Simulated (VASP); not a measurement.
A run of VASP 6.6.1 is set up as follows.

File INCAR:

```
SYSTEM = SbP3
PREC = Accurate
ENCUT = 500
EDIFF = 1E-6
ISMEAR = 0
SIGMA = 0.1
LREAL = .False.
LASPH = .True.
NELM = 120
ALGO = Normal
ISIF = 2
LWAVE = .False.
LCHARG = .True.
GGA = PE
LELF = .True.
LVHAR = .True.
NBANDS = 40
GGA_COMPAT = .False.
```

KPOINTS

```
Automatic mesh
0
Gamma
  6 6 4
  0 0 0
```

POSCAR

```
SbP3
1.0
    5.3185472817     -0.0000000030      0.0000000000
   -2.6592736383      4.6059970587      0.0000000000
    0.0000000000      0.0000000000      8.9479580959
Sb P
2 6
Direct
    0.3333333333      0.6666666667      0.5000000000
    0.3333333333      0.6666666667      0.0000000000
    0.1353858202      0.8611156949      0.7500000000
    0.1388843051      0.2742701253      0.7500000000
    0.7257298747      0.8646141798      0.7500000000
    0.7257298747      0.8611156949      0.2500000000
    0.1388843051      0.8646141798      0.2500000000
    0.1353858202      0.2742701253      0.2500000000
```

Potentials or basis: VASP PAW PBE potentials, release 64 (Sb_d_GW, P).

The run is started by

```bash
$ cat potpaw_PBE.64/Sb_d_GW/POTCAR potpaw_PBE.64/P/POTCAR > POTCAR
$ mpirun -np 1 vasp_std > vasp.out
```

Question: What does it give for the pressure?

Answer: 0.0 GPa.

Question: Estimate the band gap on the k mesh.

Answer: Zero (bands 30 and 31 overlap by 0.69 eV).

Question: Predict the largest force.

Answer: 0.082 eV/Å.

Forces on the atoms (eV/Å):
```
Sb   0.000  0.000  0.000
Sb   0.000  0.000  0.000
P   -0.070  0.043  0.000
P   -0.002 -0.082  0.000
P    0.072  0.039  0.000
P    0.070  0.043  0.000
P   -0.072  0.039  0.000
P    0.002 -0.082  0.000
```

Caveat: spin-orbit coupling is left out, which moves the levels of the heavy elements.

The PBE single point behind this (8 atoms in its input) took 5.4 min of wall time on one MPI rank of Intel Xeon Platinum 8375C (Ice Lake). The host was shared with other jobs, which can slow a run.
